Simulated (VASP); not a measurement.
# Ni (Fm-3m) in VASP: single point with PBE

Aim: the single point of Ni with PBE.

All numbers are computed with VASP 6.6.1; they aren't measurements. Logs are shortened: lines on timing, memory, paths and dates and some standing lists are left out, and cuts for length are marked.

### Step 1. The cell of the first run

Symmetry: Fm-3m, No. 225, cubic system. The conventional cell has a = 3.511 Å, b = 3.511 Å, c = 3.511 Å, α = 90.00°, β = 90.00°, γ = 90.00°. Ni (site symmetry m-3m) has 12 Ni at 2.48 Å within 3.3 Å.

### Step 2. Single point, PBE

POSCAR reads:

```
Ni
1.0
    0.0000000000      1.7554322849      1.7554322849
    1.7554322849      0.0000000000      1.7554322849
    1.7554322849      1.7554322849      0.0000000000
Ni
1
Direct
    0.0000000000      0.0000000000      0.0000000000
```

INCAR.step1 reads:

```
SYSTEM = Ni
  PREC = Accurate
  ENCUT = 520
  EDIFF = 1E-7
  ISMEAR = 0
  SIGMA = 0.05
  LREAL = .False.
  LASPH = .True.
  NELM = 100
  ALGO = Normal
  ISIF = 2
  LWAVE = .False.
  LCHARG = .True.
  LMAXMIX = 4
  GGA = PE
  NBANDS = 11
```

KPOINTS.step1 reads:

```
Automatic mesh
0
Gamma
  22 22 22
  0 0 0
```

INCAR.step2 reads:

```
SYSTEM = Ni
  PREC = Accurate
  ENCUT = 520
  EDIFF = 1E-7
  ISMEAR = -5
  SIGMA = 0.05
  LREAL = .False.
  LASPH = .True.
  NELM = 100
  ALGO = Normal
  ISIF = 2
  LWAVE = .False.
  LCHARG = .False.
  LMAXMIX = 4
  GGA = PE
  LORBIT = 10
  NEDOS = 2001
  ICHARG = 11
```

KPOINTS.step2 reads:

```
Automatic mesh
0
Gamma
  33 33 33
  0 0 0
```

Potentials or basis: VASP PAW PBE potentials, release 64 (Ni).

On the command line:

```sh
cat potpaw_PBE.64/Ni/POTCAR > POTCAR
cp INCAR.step1 INCAR
cp KPOINTS.step1 KPOINTS
mpirun -np 1 vasp_std > vasp.out
cp INCAR.step2 INCAR
cp KPOINTS.step2 KPOINTS
mpirun -np 1 vasp_std > vasp.out
```

OUTCAR:

```text
SYSTEM = Ni
   PREC = Accurate
   ENCUT = 520
   EDIFF = 1E-7
   ISMEAR = -5
   LREAL = .False.
   LASPH = .True.
   NELM = 100
   ISIF = 2
   GGA = PE
   LORBIT = 10
   ICHARG = 11

 ion  position               nearest neighbor table
   1  0.000  0.000  0.000-

  LATTYP: Found a face centered cubic cell.
 ALAT       =     3.5108645698

  Lattice vectors:

 A1 = (   0.0000000000,   1.7554322849,   1.7554322849)
 A2 = (   1.7554322849,   0.0000000000,   1.7554322849)
 A3 = (   1.7554322849,   1.7554322849,   0.0000000000)

Analysis of symmetry for initial positions (statically):
=====================================================================
 Subroutine PRICEL returns:
 Original cell was already a primitive cell.

 Routine SETGRP: Setting up the symmetry group for a
 face centered cubic supercell.

 Subroutine GETGRP returns: Found 48 space group operations
 (whereof 48 operations were pure point group operations)
 out of a pool of 48 trial point group operations.

The static configuration has the point symmetry O_h .

Analysis of symmetry for dynamics (positions and initial velocities):
=====================================================================
 Subroutine PRICEL returns:
 Original cell was already a primitive cell.

 Routine SETGRP: Setting up the symmetry group for a
 face centered cubic supercell.

 Subroutine GETGRP returns: Found 48 space group operations
 (whereof 48 operations were pure point group operations)
 out of a pool of 48 trial point group operations.

The dynamic configuration has the point symmetry O_h .

 Subroutine INISYM returns: Found 48 space group operations
 (whereof 48 operations are pure point group operations),
 and found     1 'primitive' translations

----------------------------------------------------------------------------------------

                                     Primitive cell

  volume of cell :      10.8189

  direct lattice vectors                    reciprocal lattice vectors
     0.000000000  1.755432285  1.755432285    -0.284830127  0.284830127  0.284830127
     1.755432285  0.000000000  1.755432285     0.284830127 -0.284830127  0.284830127
     1.755432285  1.755432285  0.000000000     0.284830127  0.284830127 -0.284830127

  length of vectors
     2.482556145  2.482556145  2.482556145     0.493340251  0.493340251  0.493340251

  position of ions in fractional coordinates (direct lattice)
     0.000000000  0.000000000  0.000000000

  ion indices of the primitive-cell ions
   primitive index   ion index
                 1           1

----------------------------------------------------------------------------------------

 KPOINTS: Automatic mesh

Automatic generation of k-mesh.
 Grid dimensions read from file:
 generate k-points for:   33   33   33

 Generating k-lattice:

  Cartesian coordinates                     Fractional coordinates (reciprocal lattice)
    -0.008631216  0.008631216  0.008631216     0.030303030  0.000000000  0.000000000
     0.008631216 -0.008631216  0.008631216     0.000000000  0.030303030  0.000000000
     0.008631216  0.008631216 -0.008631216     0.000000000  0.000000000  0.030303030

  Length of vectors
     0.014949705  0.014949705  0.014949705

  Shift w.r.t. Gamma in fractional coordinates (k-lattice)
     0.000000000  0.000000000  0.000000000

 TETIRR: Found   4777 inequivalent tetrahedra from   215622

 Subroutine IBZKPT returns following result:
 ===========================================

 Found    969 irreducible k-points:

 Following reciprocal coordinates:
            Coordinates               Weight
  0.000000  0.000000  0.000000      1.000000
  0.030303  0.000000  0.000000      8.000000
  0.060606  0.000000  0.000000      8.000000
  0.090909  0.000000  0.000000      8.000000
  0.121212  0.000000  0.000000      8.000000
  0.151515  0.000000  0.000000      8.000000
[... 16 lines left out ...]
  0.181818  0.030303  0.000000     24.000000
  0.212121  0.030303  0.000000     24.000000
 [... further k-points ...]
   k-points           NKPTS =    969   k-points in BZ     NKDIM =    969   number of bands    NBANDS=      9
   number of dos      NEDOS =   2001   number of ions     NIONS =      1
   total plane-waves  NPLWV =   5832
   dimension x,y,z NGX =    18 NGY =   18 NGZ =   18
   dimension x,y,z NGXF=    36 NGYF=   36 NGZF=   36
   ions per type =               1
   NGX,Y,Z   is equivalent  to a cutoff of  12.05, 12.05, 12.05 a.u.
   NGXF,Y,Z  is equivalent  to a cutoff of  24.11, 24.11, 24.11 a.u.
 SYSTEM =  Ni
   PREC   = accura    normal or accurate (medium, high low for compatibility)
   ISTART =      0    job   : 0-new  1-cont  2-samecut
   ICHARG =     11    charge: 1-file 2-atom 10-const
   ISPIN  =      1    spin polarized calculation?
   LNONCOLLINEAR =      F non collinear calculations
   LSORBIT =      F    spin-orbit coupling
   LASPH  =      T    aspherical Exc in radial PAW
   ENCUT  =  520.0 eV  38.22 Ry    6.18 a.u.   4.62  4.62  4.62*2*pi/ulx,y,z
   NELM   =    100;   NELMIN=  2; NELMDL=  0     # of ELM steps
   EDIFF  = 0.1E-06   stopping-criterion for ELM
   LREAL  =      F    real-space projection
   EDIFFG = 0.1E-05   stopping-criterion for IOM
   NSW    =      0    number of steps for IOM
   IBRION =     -1    ionic relax: 0-MD 1-quasi-New 2-CG
   NFREE  =      0    steps in history (QN), initial steepest desc. (CG)
   ISIF   =      2    stress and relaxation
   ISYM   =      2    0-nonsym 1-usesym 2-fastsym
   POTIM  = 0.5000    time-step for ionic-motion
   TEBEG  =    0.0;   TEEND  =   0.0 temperature during run
   PSTRESS=    0.0 pullay stress
   NELECT =      10.0000    total number of electrons
   NUPDOWN=      -1.0000    fix difference up-down
   EMIN   =  10.00;   EMAX   =-10.00  energy-range for DOS
   EFERMI =   0.00;   METHOD = LEGACY
   ISMEAR =    -5;   SIGMA  =   0.05  broadening in eV -4-tet -1-fermi 0-gaus
   EFERMI_NEDOS =   21; number of points for ismear=-14 and -15
   IALGO  =     38    algorithm
   IMIX   =      4    mixing-type and parameters
     AMIX     =   0.40;   BMIX     =  1.00
     AMIX_MAG =   1.60;   BMIX_MAG =  1.00
  volume/ion in A,a.u.               =      10.82        73.01
  Fermi-wavevector in a.u.,A,eV,Ry     =   1.594706  3.013558 34.600822  2.543089
  Thomas-Fermi vector in A             =   2.692739
   LORBIT       =     10    0 simple, 1 ext, 2 COOP (PROOUT), +10 PAW based schemes
   GGA     = PE    functional components
   LHFCALC =     F    Hartree Fock is set to
   AEXX    =    0.0000 exact exchange contribution
   IVDW    =     0    specifies the selected vdW correction
   LEPSILON=     F    determine dielectric tensor
   LRPA    =     F    only Hartree local field effects (RPA)
 non-spin polarized calculation
 Fermi weights with tetrahedron method with Bloechl corrections
  energy-cutoff  :      520.00
  volume of cell :       10.82
 maximum number of plane-waves:       303

 number of electron      10.0000012 magnetization

 Free energy of the ion-electron system (eV)
  ---------------------------------------------------
  ext. energy  EPLUGINS =         0.00000000
  ---------------------------------------------------
  free energy    TOTEN  =        -5.41193519 eV

  energy without entropy =       -5.41193519  energy(sigma->0) =       -5.41193519

 E-fermi :   9.2455     XC(G=0): -13.2875

 val. band max:        9.2582972751   @ k =   0.4848   0.4545   0.0303
 cond. band min:       9.2167293388   @ k =   0.4545   0.0000   0.0000
 fundamental gap:     -0.0415679363
 Fermi energy:         9.2454895438

 k-point     1 :       0.0000    0.0000    0.0000
  band No.  band energies     occupation
      1       0.3890      2.00000
      2       7.3990      2.00000
      3       7.3990      2.00000
      4       7.3990      2.00000
      5       8.5057      2.00000
      6       8.5057      2.00000
      7      33.1454      0.00000
      8      37.1233      0.00000
      9      37.1233      0.00000

 k-point     2 :       0.0303    0.0000    0.0000
  band No.  band energies     occupation
      1       0.4252      2.00000
      2       7.3889      2.00000
      3       7.4075      2.00000
      4       7.4075      2.00000
      5       8.5019      2.00000
      6       8.5019      2.00000
      7      33.0583      0.00000
      8      36.4789      0.00000
      9      37.0305      0.00000

 k-point     3 :       0.0606    0.0000    0.0000
  band No.  band energies     occupation
      1       0.5335      2.00000
      2       7.3592      2.00000
      3       7.4320      2.00000
      4       7.4320      2.00000
      5       8.4915      2.00000
      6       8.4915      2.00000
      7      32.7011      0.00000
      8      35.3882      0.00000
      9      36.7944      0.00000

 k-point     4 :       0.0909    0.0000    0.0000
  band No.  band energies     occupation
      1       0.7124      2.00000
      2       7.3124      2.00000
      3       7.4696      2.00000
      4       7.4696      2.00000
      5       8.4772      2.00000
      6       8.4772      2.00000
      7      31.8417      0.00000
      8      34.6190      0.00000
      9      36.4892      0.00000
[... 205 lines left out ...]
 k-point    22 :       0.1515    0.0303    0.0000
  band No.  band energies     occupation
      1       1.1917      2.00000
      2       7.1922      2.00000
      3       7.5546      2.00000
      4       7.5594      2.00000
      5       8.4018      2.00000
      6       8.5135      2.00000
      7      29.5532      0.00000
      8      33.8498      0.00000
      9      35.0246      0.00000

 k-point    23 :       0.1818    0.0303    0.0000
  band No.  band energies     occupation
      1       1.5431      2.00000
      2       7.1241      2.00000
      3       7.5943      2.00000
      4       7.5980      2.00000
      5       8.4013      2.00000
      6       8.5303      2.00000
      7      28.0058      0.00000
      8      33.6234      0.00000
      9      34.6831      0.00000

 k-point    24 :       0.2121    0.0303    0.0000
  band No.  band energies     occupation
      1       1.9485      2.00000
      2       7.0618      2.00000
      3       7.6164      2.00000
      4       7.6211      2.00000
      5       8.4285      2.00000
      6       8.5680      2.00000
      7      26.4484      0.00000
      8      33.3950      0.00000
      9      34.3821      0.00000

 [... further k-points ...]

------------------------ aborting loop because EDIFF is reached ----------------------------------------

  FORCE on cell =-STRESS in cart. coord.  units (eV):
  Direction    XX          YY          ZZ          XY          YZ          ZX
  --------------------------------------------------------------------------------------
  -------------------------------------------------------------------------------------
  Total        0.1645398      0.1645398      0.1645398      0.0000000      0.0000000     -0.0000000
  in kB       24.3668414     24.3668414     24.3668414      0.0000000      0.0000000     -0.0000000
  external PRESSURE =      24.3668414 kB  Pullay stress =       0.0000000 kB

 VOLUME and BASIS-vectors are now :
 -----------------------------------------------------------------------------
  energy-cutoff  :      520.00
  volume of cell :       10.82
      direct lattice vectors                 reciprocal lattice vectors
     0.000000000  1.755432285  1.755432285    -0.284830127  0.284830127  0.284830127
     1.755432285  0.000000000  1.755432285     0.284830127 -0.284830127  0.284830127
     1.755432285  1.755432285  0.000000000     0.284830127  0.284830127 -0.284830127

 POSITION                                       TOTAL-FORCE (eV/Angst)
 -----------------------------------------------------------------------------------
      0.00000      0.00000      0.00000         0.000000      0.000000      0.000000
 -----------------------------------------------------------------------------------
    total drift:                               -0.000000     -0.000000      0.000000

  FREE ENERGIE OF THE ION-ELECTRON SYSTEM (eV)
  ---------------------------------------------------
  free  energy   TOTEN  =        -5.4119351939 eV

  energy  without entropy=       -5.4119351939  energy(sigma->0) =       -5.41193519

 total charge

# of ion       s       p       d       tot
------------------------------------------
    1        0.496   0.497   8.330   9.322
```

Wall time 2 min (1 thread of Intel Xeon 8259CL, shared host); peak memory 0.21 GiB.

What came out:

```yaml
Valence_electrons_inside_the_program's_atomic_spheres: Ni 9.32
```

Levels at points of the mesh, in eV from the Fermi level:
```csv
k point,band 2,band 3,band 4,band 5,band 6,band 7,band 8,band 9
"(0.00, 0.00, 0.00)",-1.85,-1.85,-1.85,-0.74,-0.74,23.90,27.88,27.88
```

Caveat: the run has no spin polarisation; tetrahedron occupations give inexact forces and stress in metals. Spin polarisation is off, so any magnetic state and its effect on volume and gap are missing.
